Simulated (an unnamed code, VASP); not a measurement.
GaBSb2 in VASP and in the unnamed code

```xyz
4
Lattice="3.9539 0.0000 0.0000 0.0000 3.9539 0.0000 0.0000 0.0000 5.7418" Properties=species:S:1:pos:R:3 pbc="T T T"
B     0.0000    0.0000    0.0000
Sb    0.0000    1.9769    1.2476
Sb    1.9769    0.0000    4.4941
Ga    1.9769    1.9769    2.8709
```

Alike in both runs: task single point; functional r2SCAN; k mesh 6 × 6 × 4; occupations fermi-dirac, width 0.02 eV; no spin polarisation.

```csv
,VASP,unnamed code
version,VASP 6.6.1,unnamed code
potentials or method,"VASP PAW PBE potentials, release 64 (B, Sb, Ga_d)","plane waves, PAW"
plane-wave cutoff (eV),520,500
valence electrons in the cell,26,46
```

|  | VASP | unnamed code | unnamed code less VASP |
| --- | --- | --- | --- |
| pressure (GPa) | 2.6 | 2.3 | -0.24 |
| rms of the force components (eV/Å) | 0.009 | 0.018 | +0.0092 |

VASP's potentials were made for PBE, not for r2SCAN. VASP's potentials hold 26 valence electrons a cell and the unnamed code's 46, so a difference there can come from the potentials and not from the codes.

Spin-orbit coupling is off throughout.

Time and hardware:

- unnamed code: 8 s of wall time on 2 threads of an Arm Neoverse V2, started by `dft run input.yaml --threads 2 --pin off --max-ram 2764MiB --backend cpu --events-out ev --progress --plain --runs-dir out`.

Each time is that of a single run on a host shared with other jobs, which can slow it. A run may also have computed things that aren't shown. The unnamed code was a development build.
